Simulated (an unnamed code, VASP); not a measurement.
## Zr3Cd2 in VASP and in the unnamed code

```xyz
5
Lattice="5.5946 0.0000 0.0000 0.0000 5.2118 0.0000 0.0000 0.0000 5.5960" Properties=species:S:1:pos:R:3 pbc="T T T"
Zr    0.0000    0.0000    2.7980
Zr    2.7973    0.0000    0.0000
Zr    0.0000    0.0000    0.0000
Cd    2.7973    2.6059    2.7980
Cd    2.7973    0.0000    2.7980
```

Alike in both runs: functional PBE; k mesh 6 × 8 × 6; occupations gaussian, width 0.1 eV; no spin polarisation.

The unnamed code relaxed the structure, and its values are those at the end. VASP's run is a single point on that final structure, the one shown.

|  | VASP | unnamed code |
| --- | --- | --- |
| version | VASP 6.6.1 | unnamed code |
| potentials or method | VASP PAW PBE potentials, release 64 (Zr_sv, Cd) | scalar-relativistic, plane waves, PAW |
| plane-wave cutoff (eV) | 520 | 420 |
| valence electrons in the cell | 60 | 76 |

|  | VASP | unnamed code | unnamed code less VASP |
| --- | --- | --- | --- |
| gap on the k mesh at the Fermi level (eV) | none | none | - |
| pressure (GPa) | 0.2 | 0.0 | -0.17 |

A gap of «none» marks a metal or a gap that the smearing closes. VASP's potentials hold 60 valence electrons a cell and the unnamed code's 76, so a difference there can come from the potentials and not from the codes.

Run times:

- unnamed code: 71 s of wall time on 1 thread of an Arm Neoverse V1, started by `dft run input.yaml --threads 1 --pin off --max-ram 2560MiB --backend cpu --events-out ev --progress --plain --runs-dir out`.

Each time is that of a single run on a host shared with other jobs, which can slow it. The unnamed code's time covers its whole relaxation, of 2 steps. The unnamed code was a development build.
